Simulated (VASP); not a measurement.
The system is Al4Cu.

```
CELL_PARAMETERS angstrom
4.52297 0.00000 0.00000
-2.26148 3.91701 0.00000
0.00000 0.00000 4.07682
ATOMIC_POSITIONS crystal
Al 0.66667 0.33333 0.50000
Al 0.14922 0.85078 0.50000
Al 0.14922 0.29845 0.50000
Al 0.70155 0.85078 0.50000
Cu 0.66667 0.33333 0.00000
```

The cell was generated, and may not be a known phase.

```yaml
Program: VASP 6.6.1
Task: relaxation of cell and atoms
Functional: PBE
Potentials_or_basis: VASP PAW PBE potentials, release 64 (Al, Cu)
Cutoff: 600 eV
k_mesh: 6 × 6 × 4
Occupations: gaussian, width 0.1 eV
Spin: no spin polarisation
```

At the start: pressure 71.8 GPa; volume 14.45 Å³/atom.

Q: How do energy, volume and symmetry change on relaxing?

A: Over 11 steps the energy falls by 1609.3 meV/atom and the volume is 23.08 Å³/atom (+59.8 %); space group P-6m2 (No. 187, to 0.1 Å) before, P6/mmm (No. 191, to 0.1 Å).

Step by step:
| step | energy change (eV) | largest force (eV/Å) | pressure (GPa) | volume (Å³) |
| --- | --- | --- | --- | --- |
| 1 | 0.0000 | 9.8011 | 71.82 | 72.23 |
| 2 | -4.9418 | 3.2891 | 0.03 | 160.69 |
| 3 | -5.3593 | 3.2309 | 0.28 | 150.99 |
| 4 | -5.7241 | 3.1937 | 0.57 | 142.64 |
| 5 | -7.0729 | 3.1001 | 8.34 | 103.78 |
| 6 | -7.8618 | 0.4191 | -2.75 | 123.04 |
| 7 | -7.8720 | 0.5929 | -1.99 | 120.61 |
| 8 | -8.0266 | 0.3309 | -0.80 | 117.28 |
| 9 | -8.0413 | 0.1796 | -0.12 | 115.96 |
| 10 | -8.0460 | 0.0374 | 0.01 | 115.55 |
| 11 | -8.0464 | 0.0158 | 0.05 | 115.40 |

Final structure:
```yaml
crystal:
  lattice:
    - [5.35864, 0.00000, 0.00000]
    - [-2.67932, 4.64071, 0.00000]
    - [0.00000, 0.00000, 4.64040]
  atoms:
    - { symbol: Al, position: [0.66667, 0.33333, 0.50000] }
    - { symbol: Al, position: [0.16655, 0.83345, 0.50000] }
    - { symbol: Al, position: [0.16655, 0.33311, 0.50000] }
    - { symbol: Al, position: [0.66689, 0.83345, 0.50000] }
    - { symbol: Cu, position: [0.66667, 0.33333, 0.00000] }
```

Caveat: the k points lie up to 0.34 Å⁻¹ apart in the final cell, too coarse for converged energies and pressures of a metal; the volume moved by over 15 % at a fixed basis, so the end points are rough.

Run time: the PBE cell relaxation behind this (5 atoms in its input) took 3.2 min on one MPI rank of Intel Xeon 6975P-C (Granite Rapids). Launch command: `mpirun -np 1 vasp_std > vasp.out`. The host was shared with other jobs.
